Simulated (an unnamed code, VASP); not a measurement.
## TaN: VASP beside the unnamed code

Contents of INCAR:

```
SYSTEM = TaN
ALGO = Fast ; EDIFF = 1E-6
ENCUT = 520 ; GGA = PE
ISIF = 2 ; ISMEAR = 0
LASPH = .TRUE. ; LCHARG = .TRUE.
LELF = .TRUE. ; LREAL = .FALSE.
LVHAR = .TRUE. ; LWAVE = .FALSE.
NBANDS = 24 ; NELM = 60
PREC = Accurate ; SIGMA = 0.15
```

KPOINTS

```
k-points
0
G
  15 15 8
  0 0 0
```

File POSCAR:

```
TaN
1.0
    2.9168996769      0.0000000000      0.0000000000
   -1.4584498385      2.5261092205      0.0000000000
    0.0000000000      0.0000000000      5.9142266377
Ta N
2 2
Direct
   -0.0613211057     -0.0197932851      0.0000000000
    0.0613211057      0.0197932851      0.5000000000
    0.3333333333      0.6666666667      0.2500000000
    0.6666666667      0.3333333333      0.7500000000
```

Input for the unnamed code:

```yaml
crystal:
  lattice:
    - [2.9168996769, 0.0, 0.0]
    - [-1.4584498385, 2.5261092205, 0.0]
    - [0.0, 0.0, 5.9142266377]
  atoms:
    - { symbol: Ta, position: [-0.0613211057, -0.0197932851, 0.0] }
    - { symbol: Ta, position: [0.0613211057, 0.0197932851, 0.5] }
    - { symbol: "N", position: [0.3333333333, 0.6666666667, 0.25] }
    - { symbol: "N", position: [0.6666666667, 0.3333333333, 0.75] }
basis:
  ecutwfc: 520.0
kpoints:
  mp_grid: { grid: [15, 15, 8] }
hamiltonian:
  xc: pbe
  pseudopotentials: { kind: paw, paw: { folder: soft_1 } }
scf:
  occupations: { method: gaussian, width: 0.15 }
output:
  forces: true
  stress: true
  eigenvalues: true
```

Change from the starting cell: mode 4 frozen in at -0.150 Å and mode 5 at -0.050 Å (largest displacements).

Alike in both runs: task single point; functional PBE; k mesh 15 × 15 × 8; occupations gaussian, width 0.15 eV; no spin polarisation.

|  | VASP | unnamed code |
| --- | --- | --- |
| version | VASP 6.6.1 | unnamed code |
| potentials or method | VASP PAW PBE potentials, release 64 (Ta_pv, N) | scalar-relativistic, plane waves, PAW |
| plane-wave cutoff (eV) | 520 | 520 |
| valence electrons in the cell | 32 | 36 |

VASP gave:

* gap on the k mesh at the Fermi level (eV): none
* pressure (GPa): 4.6
* traceless stress, the component that is largest in VASP (GPa): 2.19
* rms of the force components (eV/Å): 0.821

**Question.** Which values does the unnamed code return?

**Answer.** gap on the k mesh at the Fermi level (eV): none; pressure (GPa): 3.7; traceless stress, the component that is largest in VASP (GPa): 2.09; rms of the force components (eV/Å): 0.816.

Atom by atom the forces differ by 0.005 eV/Å (rms over components). A gap of «none» marks a metal or a gap that the smearing closes. With one functional, cell and mesh, what is left measures potentials, basis and numerics. VASP's potentials hold 32 valence electrons a cell and the unnamed code's 36, so a difference there can come from the potentials and not from the codes.

Spin-orbit coupling is off throughout.

How long it took:

|  | VASP | unnamed code |
| --- | --- | --- |
| wall time | not given | 52 s |
| run on | 1 core | 2 threads |
| processor | virtual AMD Turin | Arm Neoverse N1 |
| launch command | `mpirun -np 1 vasp_std > vasp.out` | `dft run input.yaml --threads 2 --pin off --max-ram 4096MiB --backend cpu --events-out ev --progress --plain --runs-dir out` |

Each time is that of a single run on a host shared with other jobs, which can slow it. A time includes anything else that the run computed. The unnamed code was a development build. These times show the scale of the cost.
